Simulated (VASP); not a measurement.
# MoSe2 (P6_3/mmc) in VASP: further runs

The runs below take MoSe2 through relaxation of shape and atoms at fixed volume, with r2SCAN+D3(BJ).

Everything below comes from runs of VASP 6.6.1. Logs are shortened: lines on timing, memory, paths and dates and some standing lists are left out, and cuts for length are marked.

### Step 1. The cell of the first run

Symmetry: P6_3/mmc, No. 194, hexagonal system. Conventional cell: a = 3.204 Å, b = 3.204 Å, c = 12.153 Å, α = 90.00°, β = 90.00°, γ = 120.00°. Within 3.3 Å of Mo (site symmetry -6m2) lie 6 Se at 2.47 Å and 6 Mo at 3.20 Å. Se (site symmetry 3m) has 3 Mo at 2.47 Å and 10 Se at 3.20 to 3.35 Å within 3.4 Å.

### Step 2. Relaxation of shape and atoms at fixed volume, r2SCAN+D3(BJ) (18.01 Å³/atom)

POSCAR reads:

```
MoSe2
1.0
    3.2044055383      0.0000000000      0.0000000000
   -1.6022027692      2.7750966002      0.0000000000
    0.0000000000      0.0000000000     12.1532975172
Mo Se
2 4
Direct
    0.3333333333      0.6666666667      0.2500000000
    0.6666666667      0.3333333333      0.7500000000
    0.3333333333      0.6666666667      0.6148757794
    0.6666666667      0.3333333333      0.1148757794
    0.3333333333      0.6666666667      0.8851242206
    0.6666666667      0.3333333333      0.3851242206
```

INCAR.step1 reads:

```
SYSTEM = MoSe2
PREC = Accurate
ENCUT = 550
ISMEAR = 0
SIGMA = 0.02
LREAL = .FALSE.
LASPH = .TRUE.
NELM = 120
GGA = PE
ALGO = Normal
EDIFF = 1E-5
LWAVE = .TRUE.
LCHARG = .FALSE.
GGA_COMPAT = .FALSE.
IBRION = 2
ISIF = 3
EDIFFG = -0.005
NELMIN = 4
NSW = 100
```

INCAR.step2 reads:

```
SYSTEM = MoSe2
PREC = Accurate
ENCUT = 550
EDIFF = 1E-7
ISMEAR = 0
SIGMA = 0.02
LREAL = .FALSE.
LASPH = .TRUE.
NELM = 120
ALGO = Normal
ISIF = 4
LWAVE = .FALSE.
LCHARG = .FALSE.
METAGGA = R2SCAN
LMIXTAU = .TRUE.
IVDW = 12
VDW_S6 = 1.0
VDW_S8 = 0.78981345
VDW_A1 = 0.49484001
VDW_A2 = 5.73083694
IBRION = 2
NSW = 50
EDIFFG = -0.01
ISTART = 1
GGA_COMPAT = .FALSE.
NELMIN = 4
```

KPOINTS reads:

```
Automatic mesh
0
G
  9 9 2
  0 0 0
```

Potentials or basis: VASP PAW PBE potentials, release 64 (Mo_sv, Se).

Launch:

```
cat potpaw_PBE.64/Mo_sv/POTCAR potpaw_PBE.64/Se/POTCAR > POTCAR
cp INCAR.step1 INCAR
mpirun -np 1 vasp_std > vasp.out
cp INCAR.step2 INCAR
mpirun -np 1 vasp_std > vasp.out
```

OUTCAR:

```text
SYSTEM = MoSe2
   PREC = Accurate
   ENCUT = 550
   EDIFF = 1E-7
   ISMEAR = 0
   LREAL = .FALSE.
   LASPH = .TRUE.
   NELM = 120
   ISIF = 4
   METAGGA = R2SCAN
   IVDW = 12
   IBRION = 2
   NSW = 50
   EDIFFG = -0.01
   ISTART = 1
   NELMIN = 4
 IVDW          = 12

 ion  position               nearest neighbor table
   1  0.333  0.667  0.250-   4 2.47   6 2.47   4 2.47   6 2.47   4 2.47   6 2.47
   2  0.667  0.333  0.750-   3 2.47   5 2.47   3 2.47   5 2.47   3 2.47   5 2.47
   3  0.333  0.667  0.615-   2 2.47   2 2.47   2 2.47
   4  0.667  0.333  0.115-   1 2.47   1 2.47   1 2.47
   5  0.333  0.667  0.885-   2 2.47   2 2.47   2 2.47
   6  0.667  0.333  0.385-   1 2.47   1 2.47   1 2.47

  LATTYP: Found a hexagonal cell.
 ALAT       =     3.2044055383
 C/A-ratio  =     3.7926839696

  Lattice vectors:

 A1 = (   3.2044055383,   0.0000000000,   0.0000000000)
 A2 = (  -1.6022027692,   2.7750966002,   0.0000000000)
 A3 = (   0.0000000000,   0.0000000000,  12.1532975172)

Analysis of symmetry for initial positions (statically):
=====================================================================
 Subroutine PRICEL returns:
 Original cell was already a primitive cell.

 Routine SETGRP: Setting up the symmetry group for a
 hexagonal supercell.

 Subroutine GETGRP returns: Found 24 space group operations
 (whereof 12 operations were pure point group operations)
 out of a pool of 24 trial point group operations.

The static configuration has the point symmetry D_3d.
 The point group associated with its full space group is D_6h.

Analysis of symmetry for dynamics (positions and initial velocities):
=====================================================================
 Subroutine PRICEL returns:
 Original cell was already a primitive cell.

 Routine SETGRP: Setting up the symmetry group for a
 hexagonal supercell.

 Subroutine GETGRP returns: Found 24 space group operations
 (whereof 12 operations were pure point group operations)
 out of a pool of 24 trial point group operations.

The dynamic configuration has the point symmetry D_3d.
 The point group associated with its full space group is D_6h.

 Subroutine INISYM returns: Found 24 space group operations
 (whereof 12 operations are pure point group operations),
 and found     1 'primitive' translations

----------------------------------------------------------------------------------------

                                     Primitive cell

  volume of cell :     108.0736

  direct lattice vectors                    reciprocal lattice vectors
     3.204405538  0.000000000  0.000000000     0.312070363  0.180173908  0.000000000
    -1.602202769  2.775096600  0.000000000     0.000000000  0.360347816  0.000000000
     0.000000000  0.000000000 12.153297517     0.000000000  0.000000000  0.082282195

  length of vectors
     3.204405538  3.204405538 12.153297517     0.360347816  0.360347816  0.082282195

  position of ions in fractional coordinates (direct lattice)
     0.333333333  0.666666667  0.250000000
     0.666666667  0.333333333  0.750000000
     0.333333333  0.666666667  0.614875779
     0.666666667  0.333333333  0.114875779
     0.333333333  0.666666667  0.885124221
     0.666666667  0.333333333  0.385124221

  ion indices of the primitive-cell ions
   primitive index   ion index
                 1           1
                 2           2
                 3           3
                 4           4
                 5           5
                 6           6

----------------------------------------------------------------------------------------

 KPOINTS: Automatic mesh

Automatic generation of k-mesh.
 Grid dimensions read from file:
 generate k-points for:    9    9    2

 Generating k-lattice:

  Cartesian coordinates                     Fractional coordinates (reciprocal lattice)
     0.034674485  0.020019323  0.000000000     0.111111111  0.000000000  0.000000000
     0.000000000  0.040038646  0.000000000     0.000000000  0.111111111  0.000000000
     0.000000000  0.000000000  0.041141098     0.000000000  0.000000000  0.500000000

  Length of vectors
     0.040038646  0.040038646  0.041141098

  Shift w.r.t. Gamma in fractional coordinates (k-lattice)
     0.000000000  0.000000000  0.000000000

 Subroutine IBZKPT returns following result:
 ===========================================

 Found     24 irreducible k-points:

 Following reciprocal coordinates:
            Coordinates               Weight
  0.000000  0.000000  0.000000      1.000000
  0.111111  0.000000  0.000000      6.000000
  0.222222  0.000000  0.000000      6.000000
  0.333333  0.000000  0.000000      6.000000
  0.444444  0.000000  0.000000      6.000000
  0.111111  0.111111  0.000000      6.000000
[... 16 lines left out ...]
  0.333333  0.222222  0.500000     12.000000
  0.333333  0.333333  0.500000      2.000000
   k-points           NKPTS =     24   k-points in BZ     NKDIM =     24   number of bands    NBANDS=     31
   number of dos      NEDOS =    301   number of ions     NIONS =      6
   total plane-waves  NPLWV =  75264
   dimension x,y,z NGX =    28 NGY =   28 NGZ =   96
   dimension x,y,z NGXF=    56 NGYF=   56 NGZF=  192
   ions per type =               2   4
   NGX,Y,Z   is equivalent  to a cutoff of  14.53, 14.53, 13.13 a.u.
   NGXF,Y,Z  is equivalent  to a cutoff of  29.05, 29.05, 26.26 a.u.
 SYSTEM =  MoSe2
   PREC   = accura    normal or accurate (medium, high low for compatibility)
   ISTART =      1    job   : 0-new  1-cont  2-samecut
   ICHARG =      0    charge: 1-file 2-atom 10-const
   ISPIN  =      1    spin polarized calculation?
   LNONCOLLINEAR =      F non collinear calculations
   LSORBIT =      F    spin-orbit coupling
   LASPH  =      T    aspherical Exc in radial PAW
   ENCUT  =  550.0 eV  40.42 Ry    6.36 a.u.   6.13  6.13 23.24*2*pi/ulx,y,z
   NELM   =    120;   NELMIN=  4; NELMDL=  0     # of ELM steps
   EDIFF  = 0.1E-06   stopping-criterion for ELM
   LREAL  =      F    real-space projection
   EDIFFG = -.1E-01   stopping-criterion for IOM
   NSW    =     50    number of steps for IOM
   IBRION =      2    ionic relax: 0-MD 1-quasi-New 2-CG
   NFREE  =      1    steps in history (QN), initial steepest desc. (CG)
   ISIF   =      4    stress and relaxation
   ISYM   =      2    0-nonsym 1-usesym 2-fastsym
   POTIM  = 0.5000    time-step for ionic-motion
   TEBEG  =    0.0;   TEEND  =   0.0 temperature during run
   PSTRESS=    0.0 pullay stress
   NELECT =      52.0000    total number of electrons
   NUPDOWN=      -1.0000    fix difference up-down
   EMIN   =  10.00;   EMAX   =-10.00  energy-range for DOS
   EFERMI =   0.00;   METHOD = LEGACY
   ISMEAR =     0;   SIGMA  =   0.02  broadening in eV -4-tet -1-fermi 0-gaus
   EFERMI_NEDOS =   21; number of points for ismear=-14 and -15
   IALGO  =     38    algorithm
   IMIX   =      4    mixing-type and parameters
     AMIX     =   0.40;   BMIX     =  1.00
     AMIX_MAG =   1.60;   BMIX_MAG =  1.00
  volume/ion in A,a.u.               =      18.01       121.55
  Fermi-wavevector in a.u.,A,eV,Ry     =   1.282831  2.424199 22.390493  1.645655
  Thomas-Fermi vector in A             =   2.415119
   LORBIT       =      0    0 simple, 1 ext, 2 COOP (PROOUT), +10 PAW based schemes
   METAGGA = R2SCAN    functional components
   LHFCALC =     F    Hartree Fock is set to
   AEXX    =    0.0000 exact exchange contribution
   IVDW    =    12    specifies the selected vdW correction
   LEPSILON=     F    determine dielectric tensor
   LRPA    =     F    only Hartree local field effects (RPA)
 conjugate gradient relaxation of ions
 non-spin polarized calculation
 Gauss-broadening in eV      SIGMA  =   0.02
  energy-cutoff  :      550.00
  volume of cell :      108.07
 maximum number of plane-waves:      3210
 NGX is ok and might be reduce to    28

--------------------------------------- Ionic step        1  -------------------------------------------

 number of electron      52.0000001 magnetization

 Free energy of the ion-electron system (eV)
  ---------------------------------------------------
  ext. energy  EPLUGINS =         0.00000000
  ---------------------------------------------------
  free energy    TOTEN  =      -113.26338195 eV

  energy without entropy =     -113.26338195  energy(sigma->0) =     -113.26338195

------------------------ aborting loop because EDIFF is reached ----------------------------------------

 Edisp (eV)   -1.49166

 E8    (eV) :    -0.5039

  FORCE on cell =-STRESS in cart. coord.  units (eV):
  Direction    XX          YY          ZZ          XY          YZ          ZX
  --------------------------------------------------------------------------------------
  -------------------------------------------------------------------------------------
  Total       8.18129     8.18129     9.04086    -0.00000     0.00000     0.00000
  in kB     121.28653   121.28653   134.02958    -0.00000     0.00000     0.00000
  external pressure =      125.53 kB  Pullay stress =        0.00 kB
[... 157 lines left out ...]
  energy  without entropy=     -114.7885676114  energy(sigma->0) =     -114.78856761

--------------------------------------- Ionic step        5  -------------------------------------------

 number of electron      52.0000006 magnetization

 Free energy of the ion-electron system (eV)
  ---------------------------------------------------
  ext. energy  EPLUGINS =         0.00000000
  ---------------------------------------------------
  free energy    TOTEN  =      -113.29675300 eV

  energy without entropy =     -113.29675300  energy(sigma->0) =     -113.29675300

 E-fermi :   8.1604     XC(G=0): -12.0363

 val. band max:        7.9415472166   @ k =   0.0000   0.0000   0.0000
 cond. band min:       8.6162422972   @ k =   0.2222   0.1111   0.0000
 fundamental gap:      0.6746950806
 Fermi energy:         8.1604220748

 k-point     1 :       0.0000    0.0000    0.0000
  band No.  band energies     occupation
      1     -55.3924      2.00000
      2     -55.3924      2.00000
      3     -28.8879      2.00000
      4     -28.8877      2.00000
      5     -28.6192      2.00000
      6     -28.6192      2.00000
[... 842 lines left out ...]
  FREE ENERGIE OF THE ION-ELECTRON SYSTEM (eV)
  ---------------------------------------------------
  free  energy   TOTEN  =      -114.7893228372 eV

  energy  without entropy=     -114.7893228372  energy(sigma->0) =     -114.78932284

 reached required accuracy - stopping structural energy minimisation
```

It took 31 min on 1 thread of Intel Xeon 6975P-C (Granite Rapids), shared host; peak memory 0.34 GiB.

What came out:

| Quantity | Value |
| --- | --- |
| Free energy | -114.7893 eV |
| Energy gained by relaxing | 5.7 meV/atom |
| Ionic steps | 5 |
| Pressure after relaxing | 9.8 GPa |
| Largest force after relaxing | 0.004 eV/Å |
| Band gap on the k mesh | 0.67 eV (least direct gap 1.65 eV) |
| Dispersion energy per atom | -0.249 eV |

Forces on the atoms (eV/Å):
```
Mo   0.000  0.000  0.000
Mo   0.000  0.000  0.000
Se   0.000  0.000 -0.004
Se   0.000  0.000 -0.004
Se   0.000  0.000  0.004
Se   0.000  0.000  0.004
```

The path:
```
step  energy change (eV)  largest force (eV/Å)  pressure (GPa)  volume (Å³)
   1              0.0000                0.5936           12.55       108.07
   2             -0.0251                0.1022            9.61       108.07
   3             -0.0275                0.0523           10.26       108.07
   4             -0.0335                0.0208            9.92       108.07
   5             -0.0343                0.0038            9.76       108.07
```

Final structure:
```
CELL_PARAMETERS angstrom
3.21332 0.00000 0.00000
-1.60666 2.78282 0.00000
0.00000 0.00000 12.08597
ATOMIC_POSITIONS crystal
Mo 0.33333 0.66667 0.25000
Mo 0.66667 0.33333 0.75000
Se 0.33333 0.66667 0.61232
Se 0.66667 0.33333 0.11232
Se 0.33333 0.66667 0.88768
Se 0.66667 0.33333 0.38768
```

Levels at points of the mesh, in eV from the valence-band top:
```csv
k point,band 23,band 24,band 25,band 26,band 27,band 28,band 29,band 30
"(0.00, 0.00, 0.00)",-1.78,-1.64,-0.49,0.00,2.47,2.47,2.54,2.63
"(0.00, 0.00, 0.50)",-1.84,-1.84,-0.13,-0.13,2.48,2.48,2.48,2.48
```

Caveat: the PAW data sets were made with another functional, which shifts forces and pressure a little. A k mesh can miss the band edges.

### Step 3. Relaxation of shape and atoms at fixed volume, r2SCAN+D3(BJ) (21.08 Å³/atom)

This run uses another cell than the first one, of 21.08 Å³/atom.

POSCAR reads:

```
MoSe2
1.0
    3.3338195825      0.0000000000      0.0000000000
   -1.6669097913      2.8871724501      0.0000000000
    0.0000000000      0.0000000000     13.1419388813
Mo Se
2 4
Direct
    0.3333333333      0.6666666667      0.2500000000
    0.6666666667      0.3333333333      0.7500000000
    0.3333333333      0.6666666667      0.6227560086
    0.6666666667      0.3333333333      0.1227560086
    0.3333333333      0.6666666667      0.8772439914
    0.6666666667      0.3333333333      0.3772439914
```

INCAR.step1 reads:

```
SYSTEM = MoSe2
PREC = Accurate ; ENCUT = 550
ISMEAR = 0 ; SIGMA = 0.02
LREAL = .FALSE. ; LASPH = .TRUE.
NELM = 120 ; GGA = PE
ALGO = Normal ; EDIFF = 1E-5
LWAVE = .TRUE. ; LCHARG = .FALSE.
GGA_COMPAT = .FALSE. ; IBRION = 2
ISIF = 3 ; EDIFFG = -0.005
NELMIN = 4 ; NSW = 100
```

INCAR.step2 reads:

```
SYSTEM = MoSe2
PREC = Accurate ; ENCUT = 550
EDIFF = 1E-7 ; ISMEAR = 0
SIGMA = 0.02 ; LREAL = .FALSE.
LASPH = .TRUE. ; NELM = 120
ALGO = Normal ; ISIF = 4
LWAVE = .FALSE. ; LCHARG = .FALSE.
METAGGA = R2SCAN ; LMIXTAU = .TRUE.
IVDW = 12 ; VDW_S6 = 1.0
VDW_S8 = 0.78981345 ; VDW_A1 = 0.49484001
VDW_A2 = 5.73083694 ; IBRION = 2
NSW = 50 ; EDIFFG = -0.01
ISTART = 1 ; GGA_COMPAT = .FALSE.
NELMIN = 4
```

KPOINTS is that of step 2.

Potentials or basis: VASP PAW PBE potentials, release 64 (Mo_sv, Se).

Launch:

```
cat potpaw_PBE.64/Mo_sv/POTCAR potpaw_PBE.64/Se/POTCAR > POTCAR
cp INCAR.step1 INCAR
mpirun -np 1 vasp_std > vasp.out
cp INCAR.step2 INCAR
mpirun -np 1 vasp_std > vasp.out
```

Wall time 65 min (1 thread of Intel Xeon Platinum 8259CL at 2.50GHz (Skylake/Cascade Lake), shared host); peak memory 0.37 GiB.

The run converged. Its results:

| Item | Value |
| --- | --- |
| Free energy | -115.1530 eV |
| Energy gained by relaxing | 4.4 meV/atom |
| Ionic steps | 5 |
| Pressure after relaxing | -0.9 GPa |
| Largest force after relaxing | 0.006 eV/Å |
| Band gap on the k mesh | 1.16 eV (least direct gap 1.48 eV) |
| Dispersion energy per atom | -0.211 eV |

Forces in eV/Å, atoms in the order of the input:
```
Mo   0.000  0.000  0.000
Mo   0.000  0.000  0.000
Se   0.000  0.000 -0.006
Se   0.000  0.000 -0.006
Se   0.000  0.000  0.006
Se   0.000  0.000  0.006
```

Step by step:
| step | energy change (eV) | largest force (eV/Å) | pressure (GPa) | volume (Å³) |
| --- | --- | --- | --- | --- |
| 1 | 0.0000 | 0.4025 | -3.39 | 126.50 |
| 2 | -0.0159 | 0.0287 | -1.89 | 126.50 |
| 3 | -0.0159 | 0.0388 | -1.93 | 126.50 |
| 4 | -0.0230 | 0.0186 | -1.49 | 126.50 |
| 5 | -0.0262 | 0.0062 | -0.93 | 126.50 |

Final structure:
```yaml
crystal:
  lattice:
    - [3.31452, 0.00000, 0.00000]
    - [-1.65726, 2.87046, 0.00000]
    - [0.00000, 0.00000, 13.29543]
  atoms:
    - { symbol: Mo, position: [0.33333, 0.66667, 0.25000] }
    - { symbol: Mo, position: [0.66667, 0.33333, 0.75000] }
    - { symbol: Se, position: [0.33333, 0.66667, 0.62545] }
    - { symbol: Se, position: [0.66667, 0.33333, 0.12545] }
    - { symbol: Se, position: [0.33333, 0.66667, 0.87455] }
    - { symbol: Se, position: [0.66667, 0.33333, 0.37455] }
```

Levels at points of the mesh, in eV from the valence-band top:
```csv
k point,band 22,band 23,band 24,band 25,band 26,band 27,band 28,band 29,band 30,band 31
"(0.00, 0.00, 0.00)",-1.64,-1.64,-1.06,-0.94,0.00,2.60,2.60,2.64,2.64,2.80
"(0.00, 0.00, 0.50)",-1.66,-1.66,-1.66,-0.21,-0.21,2.61,2.61,2.61,2.61,2.88
```

Caveat: the PAW data sets were made with another functional, which shifts forces and pressure a little.
